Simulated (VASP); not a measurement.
A run of VASP 6.6.1 is set up as follows.

File INCAR:

```
SYSTEM = Au
PREC = Accurate
ENCUT = 520
EDIFF = 1E-7
ISMEAR = -1
SIGMA = 0.03
LREAL = .False.
LASPH = .True.
NELM = 80
ALGO = Normal
ISIF = 2
LWAVE = .False.
LCHARG = .False.
GGA = PE
NBANDS = 12
```

File KPOINTS:

```
regular mesh
0
Gamma
  14 14 14
  0 0 0
```

POSCAR

```
Au
1.0
    0.0000000000      2.0643181660      2.0643181660
    2.0643181660      0.0000000000      2.0643181660
    2.0643181660      2.0643181660      0.0000000000
Au
1
Direct
    0.0000000000      0.0000000000      0.0000000000
```

Potentials or basis: VASP PAW PBE potentials, release 64 (Au).

Command:

```sh
$ cat potpaw_PBE.64/Au/POTCAR > POTCAR
$ mpirun -np 1 vasp_std > vasp.out
```

Task: Predict the pressure.

Result: 2.8 GPa.

Cost: the PBE single point behind this needed 18 s on one MPI rank of Intel Xeon 6975P-C. The host was shared with other jobs.
